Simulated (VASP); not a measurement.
# HC20 in VASP: notebook

HC20 is run at these levels: LDA; tasks: single point.

Everything below comes from runs of VASP 6.6.1. Logs are shortened: lines on timing, memory, paths and dates and some standing lists are left out, and cuts for length are marked.

**1. The cell of the first run**

The cell holds a slab with vacuum, 42 atoms: a = 7.202 Å, b = 8.468 Å, c = 22.792 Å, α = 90.00°, β = 90.00°, γ = 113.08°.

**2. Single point, LDA**

INCAR

```
PREC     = Accurate       # precision mode
ENCUT    = 520            # plane-wave cutoff, eV
EDIFF    = 1E-7           # SCF threshold, eV
ISMEAR   = 0              # smearing method
SIGMA    = 0.05           # smearing width, eV
LREAL    = Auto         
LASPH    = T              # aspherical terms in the spheres
NELM     = 80             # most SCF steps
ALGO     = Normal         # electronic algorithm
ISIF     = 2              # what is computed and relaxed
LWAVE    = F              # write WAVECAR
LCHARG   = F              # write CHGCAR
LDIPOL   = T            
IDIPOL   = 3            
DIPOL    = 0.5 0.5 0.288
GGA      = CA             # functional
NBANDS   = 108            # bands
LUSENCCL = F
```

KPOINTS

```
Automatic mesh
0
Gamma
  4 4 1
```

POSCAR

```
HC20
1.0
    7.2015518731      0.0000000000      0.0000000000
   -3.3194130427      7.7907812636      0.0000000000
    0.0000000000      0.0000000000     22.7916832250
C H
40 2
Direct
    0.2501129010      0.1667043003      0.1755026147
    0.2501129010      0.6667043003      0.1755026147
    0.7501129009      0.1667043003      0.1755026147
    0.7501129009      0.6667043003      0.1755026147
    0.2498870990      0.3332956997      0.1755026147
    0.2498870990      0.8332956997      0.1755026147
    0.7498870990      0.3332956997      0.1755026147
    0.7498870990      0.8332956997      0.1755026147
    0.2501129010      0.4167043003      0.2291325538
    0.2501129010      0.9167043003      0.2291325538
    0.7501129009      0.4167043003      0.2291325538
    0.7501129009      0.9167043003      0.2291325538
    0.2498870990      0.0832956997      0.2291325538
    0.2498870991      0.5832956997      0.2291325538
    0.7498870990      0.0832956997      0.2291325538
    0.7498870990      0.5832956997      0.2291325538
    0.2500458055      0.1676520614      0.2827258575
    0.2500458055      0.6676520614      0.2827258575
    0.7500458055      0.1676520614      0.2827258575
    0.7500458055      0.6676520614      0.2827258575
    0.2499541945      0.3323479386      0.2827258575
    0.2499541945      0.8323479386      0.2827258575
    0.7499541945      0.3323479386      0.2827258575
    0.7499541945      0.8323479386      0.2827258575
    0.2500622594      0.4183368654      0.3365410697
    0.2500622594      0.9183368654      0.3365410697
    0.7500622594      0.4183368654      0.3365410697
    0.7500622594      0.9183368654      0.3365410697
    0.2499377406      0.0816631346      0.3365410697
    0.2499377406      0.5816631346      0.3365410697
    0.7499377406      0.0816631346      0.3365410697
    0.7499377406      0.5816631346      0.3365410697
    0.2501903787      0.1771682769      0.3857408485
    0.2501903787      0.6771682769      0.3857408485
    0.7501903787      0.1771682769      0.3857408485
    0.7501903787      0.6771682769      0.3857408485
    0.2498096213      0.3228317231      0.3857408485
    0.2498096213      0.8228317231      0.3857408485
    0.7498096213      0.3228317231      0.3857408485
    0.7498096213      0.8228317231      0.3857408485
    0.9998096213      0.1908714487      0.4195251018
    0.9998096213      0.4547919974      0.4195251018
```

Potentials or basis: VASP PAW LDA potentials, release 64 (C, H).

The run is started by

```sh
> cat potpaw_LDA.64/C/POTCAR potpaw_LDA.64/H/POTCAR > POTCAR
> mpirun -np 1 vasp_std > vasp.out
```

OUTCAR:

```text
PREC = Accurate
   ENCUT = 520
   EDIFF = 1E-7
   ISMEAR = 0
   LREAL = Auto
   LASPH = T
   NELM = 80
   ISIF = 2
   GGA = CA

 ion  position               nearest neighbor table
   1  0.250  0.167  0.176-   5 1.41  13 1.41
   2  0.250  0.667  0.176-   6 1.41  14 1.41
   3  0.750  0.167  0.176-   7 1.41  15 1.41
   4  0.750  0.667  0.176-   8 1.41  16 1.41
   5  0.250  0.333  0.176-   1 1.41   9 1.41
   6  0.250  0.833  0.176-   2 1.41  10 1.41
   7  0.750  0.333  0.176-   3 1.41  11 1.41
   8  0.750  0.833  0.176-   4 1.41  12 1.41
   9  0.250  0.417  0.229-  14 1.41   5 1.41  21 1.41
  10  0.250  0.917  0.229-  13 1.41   6 1.41  22 1.41
  11  0.750  0.417  0.229-  16 1.41   7 1.41  23 1.41
  12  0.750  0.917  0.229-  15 1.41   8 1.41  24 1.41
  13  0.250  0.083  0.229-  10 1.41   1 1.41  17 1.41
  14  0.250  0.583  0.229-   9 1.41   2 1.41  18 1.41
[... 16 lines left out ...]
  31  0.750  0.082  0.337-  35 1.38  28 1.38  19 1.43
  32  0.750  0.582  0.337-  36 1.38  27 1.38  20 1.43
  33  0.250  0.177  0.386-  37 1.23  29 1.38
  34  0.250  0.677  0.386-  38 1.23  30 1.38
  35  0.750  0.177  0.386-  39 1.23  31 1.38
  36  0.750  0.677  0.386-  40 1.23  32 1.38
  37  0.250  0.323  0.386-  33 1.23  25 1.38
  38  0.250  0.823  0.386-  34 1.23  26 1.38
  39  0.750  0.323  0.386-  35 1.23  27 1.38
  40  0.750  0.823  0.386-  36 1.23  28 1.38
  41  1.000  0.191  0.420-
  42  1.000  0.455  0.420-

  LATTYP: Found a simple monoclinic cell.
 ALAT       =     7.2015518731
 B/A-ratio  =     3.1648294182
 C/A-ratio  =     1.1759212235
 COS(beta)  =    -0.3919737412

  Lattice vectors:

 A1 = (   7.2015518731,   0.0000000000,   0.0000000000)
 A2 = (   0.0000000000,   0.0000000000, -22.7916832250)
 A3 = (  -3.3194130427,   7.7907812636,   0.0000000000)

Analysis of symmetry for initial positions (statically):
=====================================================================
 Subroutine PRICEL returns:
 Original cell was already a primitive cell.

 Routine SETGRP: Setting up the symmetry group for a
 simple monoclinic supercell.

 Subroutine GETGRP returns: Found  1 space group operations
 (whereof  1 operations were pure point group operations)
 out of a pool of  4 trial point group operations.

The static configuration has the point symmetry C_1 .

Analysis of symmetry for dynamics (positions and initial velocities):
=====================================================================
 Subroutine PRICEL returns:
 Original cell was already a primitive cell.

 Routine SETGRP: Setting up the symmetry group for a
 simple monoclinic supercell.

 Subroutine GETGRP returns: Found  1 space group operations
 (whereof  1 operations were pure point group operations)
 out of a pool of  4 trial point group operations.

The dynamic configuration has the point symmetry C_1 .

 Subroutine INISYM returns: Found  1 space group operations
 (whereof  1 operations are pure point group operations),
 and found     1 'primitive' translations

----------------------------------------------------------------------------------------

                                     Primitive cell

  volume of cell :    1278.7437

  direct lattice vectors                    reciprocal lattice vectors
     7.201551873  0.000000000  0.000000000     0.138858960  0.059163545 -0.000000000
    -3.319413043  7.790781264  0.000000000     0.000000000  0.128356832  0.000000000
     0.000000000  0.000000000 22.791683225     0.000000000 -0.000000000  0.043875654

  length of vectors
     7.201551873  8.468457690 22.791683225     0.150937523  0.128356832  0.043875654

  position of ions in fractional coordinates (direct lattice)
     0.250112901  0.166704300  0.175502615
     0.250112901  0.666704300  0.175502615
     0.750112901  0.166704300  0.175502615
     0.750112901  0.666704300  0.175502615
     0.249887099  0.333295700  0.175502615
     0.249887099  0.833295700  0.175502615
[... 34 lines left out ...]
     0.999809621  0.190871449  0.419525102
     0.999809621  0.454791997  0.419525102

  ion indices of the primitive-cell ions
   primitive index   ion index
                 1           1
                 2           2
                 3           3
                 4           4
                 5           5
                 6           6
[... 34 lines left out ...]
                41          41
                42          42

----------------------------------------------------------------------------------------

 KPOINTS: Automatic mesh

Automatic generation of k-mesh.
 Grid dimensions read from file:
 generate k-points for:    4    4    1

 Generating k-lattice:

  Cartesian coordinates                     Fractional coordinates (reciprocal lattice)
     0.034714740  0.014790886 -0.000000000     0.250000000 -0.000000000  0.000000000
     0.000000000  0.032089208  0.000000000     0.000000000  0.250000000  0.000000000
     0.000000000 -0.000000000  0.043875654     0.000000000  0.000000000  1.000000000

  Length of vectors
     0.037734381  0.032089208  0.043875654

  Shift w.r.t. Gamma in fractional coordinates (k-lattice)
     0.000000000  0.000000000  0.000000000

 Subroutine IBZKPT returns following result:
 ===========================================

 Found     10 irreducible k-points:

 Following reciprocal coordinates:
            Coordinates               Weight
  0.000000  0.000000  0.000000      1.000000
  0.250000  0.000000  0.000000      2.000000
  0.500000  0.000000  0.000000      1.000000
  0.000000  0.250000  0.000000      2.000000
  0.250000  0.250000  0.000000      2.000000
  0.500000  0.250000  0.000000      2.000000
 -0.250000  0.250000  0.000000      2.000000
  0.000000  0.500000  0.000000      1.000000
  0.250000  0.500000  0.000000      2.000000
  0.500000  0.500000  0.000000      1.000000
   k-points           NKPTS =     10   k-points in BZ     NKDIM =     10   number of bands    NBANDS=    108
   number of dos      NEDOS =    301   number of ions     NIONS =     42
   total plane-waves  NPLWV = 622080
   dimension x,y,z NGX =    54 NGY =   64 NGZ =  180
   dimension x,y,z NGXF=   108 NGYF=  128 NGZF=  360
   ions per type =              40   2
   NGX,Y,Z   is equivalent  to a cutoff of  12.47, 12.56, 13.13 a.u.
   NGXF,Y,Z  is equivalent  to a cutoff of  24.93, 25.13, 26.26 a.u.
 SYSTEM =  unknown system
   PREC   = accura    normal or accurate (medium, high low for compatibility)
   ISTART =      0    job   : 0-new  1-cont  2-samecut
   ICHARG =      2    charge: 1-file 2-atom 10-const
   ISPIN  =      1    spin polarized calculation?
   LNONCOLLINEAR =      F non collinear calculations
   LSORBIT =      F    spin-orbit coupling
   LASPH  =      T    aspherical Exc in radial PAW
   ENCUT  =  520.0 eV  38.22 Ry    6.18 a.u.  13.39 15.75 42.38*2*pi/ulx,y,z
   NELM   =     80;   NELMIN=  2; NELMDL= -5     # of ELM steps
   EDIFF  = 0.1E-06   stopping-criterion for ELM
   LREAL  =      T    real-space projection
   EDIFFG = 0.1E-05   stopping-criterion for IOM
   NSW    =      0    number of steps for IOM
   IBRION =     -1    ionic relax: 0-MD 1-quasi-New 2-CG
   NFREE  =      0    steps in history (QN), initial steepest desc. (CG)
   ISIF   =      2    stress and relaxation
   ISYM   =      2    0-nonsym 1-usesym 2-fastsym
   POTIM  = 0.5000    time-step for ionic-motion
   TEBEG  =    0.0;   TEEND  =   0.0 temperature during run
   PSTRESS=    0.0 pullay stress
   NELECT =     162.0000    total number of electrons
   NUPDOWN=      -1.0000    fix difference up-down
   EMIN   =  10.00;   EMAX   =-10.00  energy-range for DOS
   EFERMI =   0.00;   METHOD = LEGACY
   ISMEAR =     0;   SIGMA  =   0.05  broadening in eV -4-tet -1-fermi 0-gaus
   EFERMI_NEDOS =   21; number of points for ismear=-14 and -15
   IALGO  =     38    algorithm
   IMIX   =      4    mixing-type and parameters
     AMIX     =   0.40;   BMIX     =  1.00
     AMIX_MAG =   1.60;   BMIX_MAG =  1.00
  volume/ion in A,a.u.               =      30.45       205.46
  Fermi-wavevector in a.u.,A,eV,Ry     =   0.822215  1.553761  9.198046  0.676037
  Thomas-Fermi vector in A             =   1.933511
   LORBIT       =      0    0 simple, 1 ext, 2 COOP (PROOUT), +10 PAW based schemes
   GGA     = CA    functional components
   LHFCALC =     F    Hartree Fock is set to
   AEXX    =    0.0000 exact exchange contribution
   IVDW    =     0    specifies the selected vdW correction
   LEPSILON=     F    determine dielectric tensor
   LRPA    =     F    only Hartree local field effects (RPA)
 non-spin polarized calculation
 Gauss-broadening in eV      SIGMA  =   0.05
  energy-cutoff  :      520.00
  volume of cell :     1278.74
 maximum number of plane-waves:     34461
 NGX is ok and might be reduce to    54

 dipolmoment           0.000000      0.000000      0.100038 electrons x Angstroem

 number of electron     162.0000011 magnetization

 dipolmoment           0.000000      0.000000     -0.237158 electrons x Angstroem

 Free energy of the ion-electron system (eV)
  ---------------------------------------------------
  ext. energy  EPLUGINS =         0.00000000
  ---------------------------------------------------
  free energy    TOTEN  =      -367.17533032 eV

  energy without entropy =     -367.16413856  energy(sigma->0) =     -367.16973444

 E-fermi :  -3.3886     XC(G=0):  -3.7715

 val. band max:       -3.4160485606   @ k =   0.2500   0.2500   0.0000
 cond. band min:      -3.3838279258   @ k =   0.0000   0.0000   0.0000
 fundamental gap:      0.0322206348
 Fermi energy:        -3.3886235018

 k-point     1 :       0.0000    0.0000    0.0000
  band No.  band energies     occupation
      1     -22.1524      2.00000
      2     -21.8006      2.00000
      3     -20.8148      2.00000
      4     -20.6075      2.00000
      5     -20.4553      2.00000
      6     -20.2993      2.00000
[... 949 lines left out ...]
     92      -0.5687      0.00000
     93      -0.4607      0.00000
 [bands above 93 left out]

------------------------ aborting loop because EDIFF is reached ----------------------------------------

 vacuum level on the upper side and lower side of the slab       (xc-potential included)        -0.434         0.309

  FORCE on cell =-STRESS in cart. coord.  units (eV):
  Direction    XX          YY          ZZ          XY          YZ          ZX
  --------------------------------------------------------------------------------------
  -------------------------------------------------------------------------------------
  Total       -9.4412038     -1.6736880     -6.1420597     -3.3874818     -0.4472262     -0.9607079
  in kB      -11.8291748     -2.0970153     -7.6955756     -4.2442802     -0.5603434     -1.2037005
  external PRESSURE =      -7.2072552 kB  Pullay stress =       0.0000000 kB

 VOLUME and BASIS-vectors are now :
 -----------------------------------------------------------------------------
  energy-cutoff  :      520.00
  volume of cell :     1278.74
      direct lattice vectors                 reciprocal lattice vectors
     7.201551873  0.000000000  0.000000000     0.138858960  0.059163545 -0.000000000
    -3.319413043  7.790781264  0.000000000     0.000000000  0.128356832  0.000000000
     0.000000000  0.000000000 22.791683225     0.000000000 -0.000000000  0.043875654

 POSITION                                       TOTAL-FORCE (eV/Angst)
 -----------------------------------------------------------------------------------
      1.24784      1.29876      4.00000        -2.756862      6.586302      1.045910
     -0.41187      5.19415      4.00000        -2.747144      6.494062      1.039429
      4.84862      1.29876      4.00000        -2.729932      6.474511      1.147999
      3.18891      5.19415      4.00000        -2.753184      6.620407      1.174341
      0.69323      2.59663      4.00000         2.779070     -6.552266      1.085880
     -0.96648      6.49202      4.00000         2.703078     -6.541859      1.094254
[... 34 lines left out ...]
      6.56660      1.48704      9.56168        -1.210270     -0.345149     -0.963190
      5.69054      3.54318      9.56168        -1.384045     -0.205337     -0.541147
 -----------------------------------------------------------------------------------
    total drift:                                0.000147      0.000020     -0.043228

  FREE ENERGIE OF THE ION-ELECTRON SYSTEM (eV)
  ---------------------------------------------------
  free  energy   TOTEN  =      -367.1753303158 eV

  energy  without entropy=     -367.1641385639  energy(sigma->0) =     -367.16973444

 vacuum level on the upper side and lower side of the slab         2.430         3.190
```

It took 2.8 min on 1 × NVIDIA H100 80GB with 1 thread of AMD EPYC 7R13 (Zen 3), shared host; peak memory 2.3 GiB.

What came out:

```yaml
Free_energy: -367.1753 eV
Largest_force: 7.271 eV/Å
Band_gap_on_the_k_mesh: 0.03 eV (least direct gap 0.08 eV)
```

Forces in eV/Å, atoms in the order of the input:
```
C   -2.757  6.586  1.046
C   -2.747  6.494  1.039
C   -2.730  6.475  1.148
C   -2.753  6.620  1.174
C    2.779 -6.552  1.086
C    2.703 -6.542  1.094
C    2.760 -6.419  1.094
C    2.744 -6.626  1.196
C   -0.217  0.510 -1.183
C   -0.151  0.478 -1.115
C   -0.211  0.369 -1.200
C   -0.150  0.408 -1.199
C    0.197 -0.459 -1.101
C    0.235 -0.464 -1.097
C    0.142 -0.369 -1.176
C    0.152 -0.428 -1.199
C   -0.043 -0.004 -0.074
C    0.110 -0.124 -0.021
C    0.093 -0.364 -0.165
C    0.014 -0.001 -0.064
C    0.033  0.098  0.055
C   -0.058  0.062 -0.093
C   -0.217  0.257 -0.057
C    0.022  0.029 -0.070
C   -0.016  0.589 -0.595
C    0.110  0.129 -0.025
C   -0.408 -0.323 -0.995
C   -0.042  0.207  0.017
C    0.091 -0.477 -0.207
C    0.186 -0.070 -0.477
C   -0.831  0.028 -0.931
C    0.098 -0.261  0.019
C    0.448 -1.370  0.296
C   -0.281 -1.466  0.595
C    4.404 -4.035  1.558
C    0.067 -0.107  0.193
C   -1.610  1.089  0.891
C   -0.379  0.885  0.309
C    0.819  5.536  1.550
C   -0.010  0.162  0.187
H   -1.210 -0.345 -0.963
H   -1.384 -0.205 -0.541
```

Levels at points of the mesh, in eV from the valence-band top:
```
           k point  band 78  band 79  band 80  band 81  band 82  band 83  band 84  band 85
(0.00, 0.00, 0.00)    -0.80    -0.49    -0.34    -0.05     0.03     0.49     0.62     0.72
(0.50, 0.00, 0.00)    -0.95    -0.54    -0.21     0.00     0.13     0.25     0.61     0.97
(0.00, 0.50, 0.00)    -1.08    -1.06    -1.05    -0.12     0.44     0.65     0.67     0.89
(0.50, 0.50, 0.00)    -1.15    -0.78    -0.76    -0.22     0.40     0.65     0.69     0.84
```

**3. Single point, LDA**

INCAR

```
SYSTEM = HC20
PREC = Accurate
ENCUT = 520
EDIFF = 1E-7
ISMEAR = 0
SIGMA = 0.05
LREAL = Auto
LASPH = .TRUE.
NELM = 60
ALGO = Normal
ISIF = 2
LWAVE = .FALSE.
LCHARG = .FALSE.
LDIPOL = .TRUE.
IDIPOL = 3
DIPOL = 0.5 0.5 0.290
GGA = CA
NBANDS = 108
LUSENCCL = .FALSE.
```

KPOINTS

```
Automatic mesh
0
G
  4 4 1
  0 0 0
```

Edit POSCAR of step 2 so:

```diff
@@ -48,3 +48,3 @@
     0.7498096213      0.8228317231      0.3857408485
-    0.9998096213      0.1908714487      0.4195251018
-    0.9998096213      0.4547919974      0.4195251018
+    0.9998096213      0.1908714487      0.4476055201
+    0.9998096213      0.4547919974      0.4476055201
```

Potentials or basis: VASP PAW LDA potentials, release 64 (C, H).

The run is started by

```sh
> cat potpaw_LDA.64/C/POTCAR potpaw_LDA.64/H/POTCAR > POTCAR
> mpirun -np 1 vasp_std > vasp.out
```

It took 3.1 min on 1 × NVIDIA H100 80GB with 1 thread of AMD EPYC 7R13 (Zen 3), shared host; peak memory 2.3 GiB.

The run converged. Its results:

| Property | Result |
| --- | --- |
| Free energy | -365.6407 eV |
| Largest force | 7.239 eV/Å |
| Band gap on the k mesh | 0.02 eV |

Forces on the atoms (eV/Å):
```
C   -2.700  6.485  1.074
C   -2.713  6.391  1.058
C   -2.733  6.428  1.134
C   -2.766  6.586  1.177
C    2.729 -6.460  1.104
C    2.721 -6.455  1.106
C    2.727 -6.400  1.094
C    2.743 -6.578  1.171
C   -0.169  0.439 -1.149
C   -0.165  0.418 -1.128
C   -0.174  0.358 -1.180
C   -0.157  0.394 -1.188
C    0.161 -0.415 -1.139
C    0.188 -0.403 -1.128
C    0.145 -0.359 -1.165
C    0.158 -0.415 -1.204
C   -0.083 -0.010 -0.065
C    0.052 -0.092 -0.023
C    0.094 -0.173 -0.136
C    0.024  0.004 -0.032
C   -0.006  0.016  0.001
C   -0.073  0.038 -0.101
C   -0.043  0.144 -0.091
C    0.032  0.033 -0.050
C   -0.025  0.301 -0.171
C    0.165 -0.002 -0.021
C   -0.058 -0.228 -0.439
C   -0.058  0.081  0.041
C    0.049 -0.224 -0.119
C    0.095 -0.019 -0.176
C   -0.457  0.178 -0.443
C   -0.010 -0.134  0.019
C    0.442 -1.209  0.372
C   -0.141 -1.261  0.553
C    2.661 -3.167  1.302
C    0.132 -0.260  0.188
C   -1.096  1.077  0.618
C   -0.383  0.959  0.305
C   -0.172  3.753  1.274
C   -0.046  0.314  0.181
H   -0.633 -0.200 -1.414
H   -0.453  0.067 -1.212
```

Levels at points of the mesh, in eV from the valence-band top:
```tsv
k point	band 79	band 80	band 81	band 82	band 83	band 84
(0.00, 0.00, 0.00)	-0.41	-0.36	-0.01	0.05	0.45	0.59
(0.50, 0.00, 0.00)	-0.38	-0.23	0.00	0.10	0.25	0.48
(0.00, 0.50, 0.00)	-1.07	-1.05	-0.01	0.10	0.64	0.65
(0.50, 0.50, 0.00)	-0.77	-0.75	-0.07	0.17	0.51	0.68
```

(Part 1 of 2 ends here.)
